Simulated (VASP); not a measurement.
**CaF2: single point with PBE**

CaF2:

```
Ca F
1.0
     0.00000    2.75591    2.75591
     2.75591    0.00000    2.75591
     2.75591    2.75591    0.00000
Ca F
1 2
Direct
  0.00000 0.00000 0.00000
  0.75000 0.75000 0.75000
  0.25000 0.25000 0.25000
```

```
Program                : VASP 6.6.1
Task                   : single point
Functional             : PBE
Potentials or basis    : VASP PAW PBE potentials, release 64 (Ca_sv, F)
Cutoff                 : 600 eV
k mesh                 : 9 × 9 × 9
Occupations            : gaussian, width 0.01 eV
Spin                   : no spin polarisation
Dipole correction      : no
Further INCAR settings : ALGO = Normal; EDIFF = 1e-06; NBANDS = 19
```

| Property | Result |
| --- | --- |
| Pressure | 0.2 GPa |
| Band gap on the k mesh | 7.14 eV (least direct gap 7.37 eV) |

Levels at points of the mesh, in eV from the valence-band top:
| k point | band 8 | band 9 | band 10 | band 11 | band 12 | band 13 | band 14 | band 15 | band 16 | band 17 |
| --- | --- | --- | --- | --- | --- | --- | --- | --- | --- | --- |
| (0.00, 0.00, 0.00) | -2.01 | -2.01 | -0.23 | -0.23 | -0.23 | 7.14 | 9.08 | 9.08 | 11.03 | 11.03 |

It took 22 s on 1 thread of Intel(R) Xeon(R) Platinum 8259CL CPU @ 2.50GHz (Skylake/Cascade Lake), on a shared host, peak memory 0.19 GiB.

Caveat: an odd mesh through Γ misses points on the zone boundary, where band edges can lie.
